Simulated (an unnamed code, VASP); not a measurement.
## Two plane-wave programs on Sb

Contents of POSCAR:

```
Sb
1.0
    0.1733647600      2.3885337500      2.4958692300
    2.4173055400      0.0646925500      2.6045414300
    2.3204533900      2.4003538000      0.1615447000
Sb
1
Direct
    0.0000000000      0.0000000000      0.0000000000
```

Contents of INCAR.step1:

```
  ALGO = Normal
  EDIFF = 1E-5
  ENCUT = 520
  GGA = PE
  ISIF = 2
  ISMEAR = -1
  LASPH = T
  LCHARG = F
  LREAL = F
  LWAVE = T
  NBANDS = 8
  NELM = 60
  PREC = Accurate
  SIGMA = 0.05
```

INCAR.step2

```
  AEXX = 1.0
  AGGAC = 0.0
  ALDAC = 0.0
  ALGO = Normal
  EDIFF = 1E-6
  ENCUT = 520
  GGA = PE
  ISIF = 2
  ISMEAR = -1
  ISTART = 1
  LASPH = T
  LCHARG = F
  LHFCALC = T
  LREAL = F
  LWAVE = F
  NBANDS = 8
  NELM = 60
  PREC = Accurate
  PRECFOCK = Normal
  SIGMA = 0.05
```

KPOINTS

```
k-points
0
Gamma
  5 5 5
```

input

```
crystal:
  lattice:
    - [0.17336476, 2.38853375, 2.49586923]
    - [2.41730554, 0.06469255, 2.60454143]
    - [2.32045339, 2.4003538, 0.1615447]
  atoms:
    - { symbol: Sb, position: [0.0, 0.0, 0.0] }
hamiltonian:
  xc: hf
  pseudopotentials: { kind: paw }
kpoints:
  mp_grid: { grid: [5, 5, 5] }
scf:
  occupations: { method: fermi_dirac, width: 0.05 }
output:
  forces: true
  stress: true
  eigenvalues: true
  write_density: true
  write_potential: true
  elf: true
  volumetric_format: npy
```

Change from the starting cell: cell sheared at random, sigma 0.03, atoms nudged by 0.01 Å.

Alike in both runs: task single point; functional HF; k mesh 5 × 5 × 5; occupations fermi-dirac, width 0.05 eV; no spin polarisation.

|  | VASP | unnamed code |
| --- | --- | --- |
| version | VASP 6.6.1 | unnamed code |
| potentials or method | VASP PAW PBE potentials, release 64 (Sb) | unnamed-code PAW |
| plane-wave cutoff (eV) | 520 | 420 |
| valence electrons in the cell | 5 | 15 |

|  | VASP | unnamed code | unnamed code less VASP |
| --- | --- | --- | --- |
| gap on the k mesh at the Fermi level (eV) | none | none | - |
| pressure (GPa) | -25.7 | 5.8 | +31.48 |
| traceless stress, the component that is largest in VASP (GPa) | -27.43 | -1.90 | +25.528 |

VASP's potentials were made for PBE, not for HF. A gap of «none» marks a metal or a gap that the smearing closes. VASP's potentials hold 5 valence electrons a cell and the unnamed code's 15, so a difference there can come from the potentials and not from the codes.

The k mesh is coarse, so the values compare programs but aren't converged. Neither program's run includes spin-orbit coupling.

Cost of the runs:

- unnamed code: 8.8 s of wall time on 1 NVIDIA H100 GPU, with 2 threads of an AMD EPYC 7R13 (Zen 3).

Each time is that of a single run on a shared host, so it is rough. A time includes anything else that the run computed. The unnamed code was a development build. These times show the scale of the cost.
